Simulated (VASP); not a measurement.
# Ba (Cmmm) in VASP: notebook

Runs on Ba. Level: PBEsol. Tasks: single point, relaxation of shape and atoms at fixed volume.

Program: VASP 6.6.1. These are calculated values, not measurements. Logs are shortened: lines on timing, memory, paths and dates and some standing lists are left out, and cuts for length are marked.

## 1. The cell of the first run

The typed cell holds 1 atom: a = 4.178 Å, b = 4.178 Å, c = 3.855 Å, α = 90.00°, β = 90.00°, γ = 120.08°.

This isn't the form of Ba at room conditions, which is bcc.

## 2. Single point, PBEsol (58.23 Å³/atom)

File INCAR:

```
ALGO = Fast
EDIFF = 1E-6
ENCUT = 520
GGA = PS
ISIF = 2
ISMEAR = 0
LASPH = T
LCHARG = F
LREAL = F
LWAVE = F
NBANDS = 11
NELM = 100
PREC = Accurate
SIGMA = 0.1
```

File KPOINTS:

```
k-points
0
Gamma
  12 12 12
```

File POSCAR:

```
Ba
1.0
    2.0864946326     -3.6200886208      0.0000000000
    2.0864946326      3.6200886208      0.0000000000
    0.0000000000      0.0000000000      3.8547774544
Ba
1
Direct
    0.0000000000      0.0000000000      0.0000000000
```

Potentials or basis: VASP PAW PBE potentials, release 64 (Ba_sv).

Launch:

```sh
cat potpaw_PBE.64/Ba_sv/POTCAR > POTCAR
mpirun -np 1 vasp_std > vasp.out
```

OUTCAR:

```text
EDIFF = 1E-6
   ENCUT = 520
   GGA = PS
   ISIF = 2
   ISMEAR = 0
   LASPH = T
   LREAL = F
   NELM = 100
   PREC = Accurate

 ion  position               nearest neighbor table
   1  0.000  0.000  0.000-

  LATTYP: Found a base centered orthorhombic cell.
 ALAT       =     4.1729892652
 B/A-ratio  =     1.7350097931
 C/A-ratio  =     0.9237448767

  Lattice vectors:

 A1 = (   2.0864946326,  -3.6200886208,   0.0000000000)
 A2 = (   2.0864946326,   3.6200886208,   0.0000000000)
 A3 = (   0.0000000000,   0.0000000000,   3.8547774544)

Analysis of symmetry for initial positions (statically):
=====================================================================
 Subroutine PRICEL returns:
 Original cell was already a primitive cell.

 Routine SETGRP: Setting up the symmetry group for a
 base centered orthorhombic supercell.

 Subroutine GETGRP returns: Found  8 space group operations
 (whereof  8 operations were pure point group operations)
 out of a pool of  8 trial point group operations.

The static configuration has the point symmetry D_2h.

Analysis of symmetry for dynamics (positions and initial velocities):
=====================================================================
 Subroutine PRICEL returns:
 Original cell was already a primitive cell.

 Routine SETGRP: Setting up the symmetry group for a
 base centered orthorhombic supercell.

 Subroutine GETGRP returns: Found  8 space group operations
 (whereof  8 operations were pure point group operations)
 out of a pool of  8 trial point group operations.

The dynamic configuration has the point symmetry D_2h.

 Subroutine INISYM returns: Found  8 space group operations
 (whereof  8 operations are pure point group operations),
 and found     1 'primitive' translations

----------------------------------------------------------------------------------------

                                     Primitive cell

  volume of cell :      58.2325

  direct lattice vectors                    reciprocal lattice vectors
     2.086494633 -3.620088621  0.000000000     0.239636370 -0.138118166  0.000000000
     2.086494633  3.620088621  0.000000000     0.239636370  0.138118166  0.000000000
     0.000000000  0.000000000  3.854777454     0.000000000  0.000000000  0.259418348

  length of vectors
     4.178337166  4.178337166  3.854777454     0.276590343  0.276590343  0.259418348

  position of ions in fractional coordinates (direct lattice)
     0.000000000  0.000000000  0.000000000

  ion indices of the primitive-cell ions
   primitive index   ion index
                 1           1

----------------------------------------------------------------------------------------

 KPOINTS: k-points

Automatic generation of k-mesh.
 Grid dimensions read from file:
 generate k-points for:   12   12   12

 Generating k-lattice:

  Cartesian coordinates                     Fractional coordinates (reciprocal lattice)
     0.019969698 -0.011509847  0.000000000     0.083333333 -0.000000000  0.000000000
     0.019969698  0.011509847  0.000000000    -0.000000000  0.083333333  0.000000000
     0.000000000  0.000000000  0.021618196     0.000000000  0.000000000  0.083333333

  Length of vectors
     0.023049195  0.023049195  0.021618196

  Shift w.r.t. Gamma in fractional coordinates (k-lattice)
     0.000000000  0.000000000  0.000000000

 Subroutine IBZKPT returns following result:
 ===========================================

 Found    301 irreducible k-points:

 Following reciprocal coordinates:
            Coordinates               Weight
  0.000000  0.000000  0.000000      1.000000
  0.083333  0.000000  0.000000      4.000000
  0.166667  0.000000  0.000000      4.000000
  0.250000 -0.000000  0.000000      4.000000
  0.333333 -0.000000  0.000000      4.000000
  0.416667  0.000000  0.000000      4.000000
[... 16 lines left out ...]
  0.500000  0.166667  0.000000      4.000000
 -0.416667  0.166667  0.000000      4.000000
 [... further k-points ...]
   k-points           NKPTS =    301   k-points in BZ     NKDIM =    301   number of bands    NBANDS=     11
   number of dos      NEDOS =    301   number of ions     NIONS =      1
   total plane-waves  NPLWV =  30720
   dimension x,y,z NGX =    32 NGY =   32 NGZ =   30
   dimension x,y,z NGXF=    64 NGYF=   64 NGZF=   60
   ions per type =               1
   NGX,Y,Z   is equivalent  to a cutoff of  12.73, 12.73, 12.94 a.u.
   NGXF,Y,Z  is equivalent  to a cutoff of  25.46, 25.46, 25.88 a.u.
 SYSTEM =  unknown system
   PREC   = accura    normal or accurate (medium, high low for compatibility)
   ISTART =      0    job   : 0-new  1-cont  2-samecut
   ICHARG =      2    charge: 1-file 2-atom 10-const
   ISPIN  =      1    spin polarized calculation?
   LNONCOLLINEAR =      F non collinear calculations
   LSORBIT =      F    spin-orbit coupling
   LASPH  =      T    aspherical Exc in radial PAW
   ENCUT  =  520.0 eV  38.22 Ry    6.18 a.u.   7.77  7.77  7.17*2*pi/ulx,y,z
   NELM   =    100;   NELMIN=  2; NELMDL= -5     # of ELM steps
   EDIFF  = 0.1E-05   stopping-criterion for ELM
   LREAL  =      F    real-space projection
   EDIFFG = 0.1E-04   stopping-criterion for IOM
   NSW    =      0    number of steps for IOM
   IBRION =     -1    ionic relax: 0-MD 1-quasi-New 2-CG
   NFREE  =      0    steps in history (QN), initial steepest desc. (CG)
   ISIF   =      2    stress and relaxation
   ISYM   =      2    0-nonsym 1-usesym 2-fastsym
   POTIM  = 0.5000    time-step for ionic-motion
   TEBEG  =    0.0;   TEEND  =   0.0 temperature during run
   PSTRESS=    0.0 pullay stress
   NELECT =      10.0000    total number of electrons
   NUPDOWN=      -1.0000    fix difference up-down
   EMIN   =  10.00;   EMAX   =-10.00  energy-range for DOS
   EFERMI =   0.00;   METHOD = LEGACY
   ISMEAR =     0;   SIGMA  =   0.10  broadening in eV -4-tet -1-fermi 0-gaus
   EFERMI_NEDOS =   21; number of points for ismear=-14 and -15
   IALGO  =     68    algorithm
   IMIX   =      4    mixing-type and parameters
     AMIX     =   0.40;   BMIX     =  1.00
     AMIX_MAG =   1.60;   BMIX_MAG =  1.00
  volume/ion in A,a.u.               =      58.23       392.97
  Fermi-wavevector in a.u.,A,eV,Ry     =   0.909954  1.719564 11.265852  0.828017
  Thomas-Fermi vector in A             =   2.034060
   LORBIT       =      0    0 simple, 1 ext, 2 COOP (PROOUT), +10 PAW based schemes
   GGA     = PS    functional components
   LHFCALC =     F    Hartree Fock is set to
   AEXX    =    0.0000 exact exchange contribution
   IVDW    =     0    specifies the selected vdW correction
   LEPSILON=     F    determine dielectric tensor
   LRPA    =     F    only Hartree local field effects (RPA)
 non-spin polarized calculation
 RMM-DIIS sequential band-by-band and
 Gauss-broadening in eV      SIGMA  =   0.10
  energy-cutoff  :      520.00
  volume of cell :       58.23
 maximum number of plane-waves:      1605
   NGX = 15   NGY = 15   NGZ = 15

 number of electron      10.0000001 magnetization

 Free energy of the ion-electron system (eV)
  ---------------------------------------------------
  ext. energy  EPLUGINS =         0.00000000
  ---------------------------------------------------
  free energy    TOTEN  =        -1.97706669 eV

  energy without entropy =       -1.97168913  energy(sigma->0) =       -1.97437791

 E-fermi :   1.8398     XC(G=0):  -7.7585

 val. band max:        1.7985104787   @ k =   0.4167   0.4167   0.2500
 cond. band min:       1.8461160397   @ k =  -0.4167   0.4167   0.2500
 fundamental gap:      0.0476055610
 Fermi energy:         1.8398088095

 k-point     1 :       0.0000    0.0000    0.0000
  band No.  band energies     occupation
      1     -27.1566      2.00000
      2     -11.9986      2.00000
      3     -11.9972      2.00000
      4     -11.9199      2.00000
      5      -0.9377      2.00000
      6       1.8487      0.89948
      7       3.5772      0.00000
      8       3.5980      0.00000
      9       7.0423      0.00000
     10       7.0465      0.00000
     11       8.1010      0.00000

 k-point     2 :       0.0833    0.0000    0.0000
  band No.  band energies     occupation
      1     -27.1524      2.00000
      2     -12.0458      2.00000
      3     -12.0088      2.00000
      4     -11.9151      2.00000
      5      -0.8046      2.00000
      6       1.9091      0.32706
      7       3.3827      0.00000
      8       3.7158      0.00000
      9       6.7462      0.00000
     10       7.0058      0.00000
     11       8.5136      0.00000

 k-point     3 :       0.1667    0.0000    0.0000
  band No.  band energies     occupation
      1     -27.1409      2.00000
      2     -12.1742      2.00000
      3     -12.0374      2.00000
      4     -11.9017      2.00000
      5      -0.4384      2.00000
      6       2.0641      0.00151
      7       2.9610      0.00000
      8       4.1078      0.00000
      9       6.1647      0.00000
     10       6.9065      0.00000
     11       9.5254      0.00000

 k-point     4 :       0.2500   -0.0000    0.0000
  band No.  band energies     occupation
      1     -27.1252      2.00000
      2     -12.3423      2.00000
      3     -12.0759      2.00000
      4     -11.8833      2.00000
      5       0.0621      2.00000
      6       2.1462      0.00001
      7       2.7323      0.00000
      8       4.7361      0.00000
      9       5.6033      0.00000
     10       6.7785      0.00000
     11       9.0491      0.00000

 k-point     5 :       0.3333   -0.0000    0.0000
  band No.  band energies     occupation
      1     -27.1094      2.00000
      2     -12.5029      2.00000
      3     -12.1139      2.00000
      4     -11.8648      2.00000
      5       0.5265      2.00000
      6       2.0497      0.00300
      7       2.8940      0.00000
      8       5.1658      0.00000
      9       5.5567      0.00000
     10       6.6580      0.00000
     11       8.4418      0.00000
[... 211 lines left out ...]
 k-point    21 :       0.3333    0.1667    0.0000
  band No.  band energies     occupation
      1     -27.0935      2.00000
      2     -12.5774      2.00000
      3     -12.2425      2.00000
      4     -11.8462      2.00000
      5       1.2332      2.00000
      6       2.1588      0.00001
      7       2.7867      0.00000
      8       5.0085      0.00000
      9       6.1349      0.00000
     10       6.4899      0.00000
     11       7.8816      0.00000

 k-point    22 :       0.4167    0.1667    0.0000
  band No.  band energies     occupation
      1     -27.0899      2.00000
      2     -12.6037      2.00000
      3     -12.2609      2.00000
      4     -11.8420      2.00000
      5       1.2956      2.00000
      6       2.2985      0.00000
      7       2.8017      0.00000
      8       4.9500      0.00000
      9       6.0713      0.00000
     10       7.1202      0.00000
     11       7.2041      0.00000

 k-point    23 :       0.5000    0.1667    0.0000
  band No.  band energies     occupation
      1     -27.0936      2.00000
      2     -12.5757      2.00000
      3     -12.2433      2.00000
      4     -11.8464      2.00000
      5       1.2312      2.00000
      6       2.1602      0.00001
      7       2.7883      0.00000
      8       5.0113      0.00000
      9       6.1328      0.00000
     10       6.4983      0.00000
     11       7.8622      0.00000

 k-point    24 :      -0.4167    0.1667    0.0000
  band No.  band energies     occupation
      1     -27.1038      2.00000
      2     -12.4994      2.00000
      3     -12.1945      2.00000
      4     -11.8582      2.00000
      5       0.9038      2.00000
      6       2.1210      0.00007
      7       2.6385      0.00000
      8       5.1882      0.00000
      9       5.8536      0.00000
     10       6.3059      0.00000
     11       8.3249      0.00000

 [... further k-points ...]
[... 5 lines left out ...]
  --------------------------------------------------------------------------------------
  -------------------------------------------------------------------------------------
  Total       -0.0559759     -0.0667235     -0.0220031      0.0000000      0.0000000      0.0000000
  in kB       -1.5400890     -1.8357932     -0.6053795      0.0000000      0.0000000      0.0000000
  external PRESSURE =      -1.3270872 kB  Pullay stress =       0.0000000 kB

 VOLUME and BASIS-vectors are now :
 -----------------------------------------------------------------------------
  energy-cutoff  :      520.00
  volume of cell :       58.23
      direct lattice vectors                 reciprocal lattice vectors
     2.086494633 -3.620088621  0.000000000     0.239636370 -0.138118166  0.000000000
     2.086494633  3.620088621  0.000000000     0.239636370  0.138118166  0.000000000
     0.000000000  0.000000000  3.854777454     0.000000000  0.000000000  0.259418348

 POSITION                                       TOTAL-FORCE (eV/Angst)
 -----------------------------------------------------------------------------------
      0.00000      0.00000      0.00000         0.000000      0.000000      0.000000
 -----------------------------------------------------------------------------------
    total drift:                                0.000000     -0.000000     -0.000000

  FREE ENERGIE OF THE ION-ELECTRON SYSTEM (eV)
  ---------------------------------------------------
  free  energy   TOTEN  =        -1.9770666889 eV

  energy  without entropy=       -1.9716891296  energy(sigma->0) =       -1.97437791
```

Wall time 3.9 min (1 thread of Intel Xeon 8259CL, shared host); peak memory 0.32 GiB.

What came out:

- Free energy: -1.9771 eV
- Pressure: -0.1 GPa
- Band gap on the k mesh: zero (bands 5 and 6 overlap by 0.66 eV)

Caveat: the PAW data sets were made with another functional, which shifts forces and pressure a little; spin-orbit coupling is left out, which moves the levels of the heavy elements.

(Part 1 of 2 ends here.)

The gap in the log of VASP goes by the Fermi energy; the results here count the filled bands.